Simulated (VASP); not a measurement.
**TaC: elastic constants with PBEsol**

TaC:

```xyz
2
Lattice="0.0000 2.2117 2.2117 2.2117 0.0000 2.2117 2.2117 2.2117 0.0000" Properties=species:S:1:pos:R:3 pbc="T T T"
Ta    0.0000    0.0000    0.0000
C     2.2117    2.2117    2.2117
```

```yaml
Program: VASP 6.6.1
Task: elastic constants
Functional: PBEsol
Potentials_or_basis: VASP PAW PBE potentials, release 64 (Ta_pv, C)
Cutoff: 600 eV
k_mesh: 18 × 18 × 18
Occupations: fermi-dirac, width 0.08 eV
Spin: no spin polarisation
Dipole_correction: no
Ions_in_elastic_constants: relaxed
Further_INCAR_settings: ALGO = Normal; EDIFF = 1e-08; NBANDS = 14; IBRION = 6; POTIM = 0.015; NSW = 1; ISIF = 3
```

```yaml
Elastic_constants_C11_C12_C44: 809, 143, 177 GPa
Voigt_bulk_modulus: 365 GPa
Highest_phonon_frequency_at_Γ: 575 cm⁻¹
```

Phonon frequencies in cm⁻¹ (negative: imaginary):
```csv
q point,frequencies
"(0.000, 0.000, 0.000)",0 0 0 575 575 575
```

Elastic tensor in Voigt notation (GPa, in the Cartesian axes of the cell as first typed):
```
809 143 143   0   0   0
143 809 143   0   0   0
143 143 809   0   0   0
  0   0   0 177   0   0
  0   0   0   0 177   0
  0   0   0   0   0 177
```

Clamped-ion elastic tensor (GPa):
```
809 143 143   0   0   0
143 809 143   0   0   0
143 143 809   0   0   0
  0   0   0 177   0   0
  0   0   0   0 177   0
  0   0   0   0   0 177
```

Wall time 77 min on 1 thread of Oxide Virtual Turin-like Processor, on a shared host, peak memory 0.96 GiB.

Note on the elastic constants: the cell is under a pressure of 4.8 GPa, the mean of the first three numbers on the first "in kB" line of OUTCAR. By convention, VASP's IBRION = 6 tables give the curvature of the energy in logarithmic strain, while the moduli and stability follow from the slopes of stress against strain. In a stressed cell the two differ by the pressure in the nine constants of the upper-left block (C11, C12, …, C33). So 4.8 GPa was added to those nine, and the others, such as C44, are unchanged. That makes C11 809 GPa in place of 804, and the Voigt bulk modulus 365 GPa in place of 360.

Caveat: the cell is under stress, which shifts elastic constants; the PAW data sets were made with another functional, which shifts forces and pressure a little.
